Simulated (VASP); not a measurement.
GaP, 2 atoms in the cell. The cell holds a slab with vacuum, 2 atoms: a = 3.737 Å, b = 3.737 Å, c = 28.000 Å, α = 90.00°, β = 90.00°, γ = 120.00°. 

- Program: VASP 6.6.1
- Task: single point
- Functional: PBE
- Dispersion: D3(BJ)
- Potentials or basis: VASP PAW PBE potentials, release 64 (Ga_d, P)
- Cutoff: 400 eV
- k mesh: 9 × 9 × 1
- Occupations: gaussian, width 0.02 eV
- Spin: no spin polarisation
- Dipole correction: yes
- Further INCAR settings: ALGO = Normal; EDIFF = 1e-06; NBANDS = 16; NELMDL = -8

Potentials or basis: VASP PAW PBE potentials, release 64 (Ga_d, P).

Command:

```bash
$ cat potpaw_PBE.64/Ga_d/POTCAR potpaw_PBE.64/P/POTCAR > POTCAR
$ mpirun -np 1 vasp_std > vasp.out
```

Hardware: 1 thread of Intel Xeon 8481C, on a shared host.

Estimate the wall time of this run.

Wall time 57 s on 1 thread of Intel Xeon 8481C, with other jobs on the host, peak memory 0.34 GiB. Counts: scf iterations 26, k points 12.
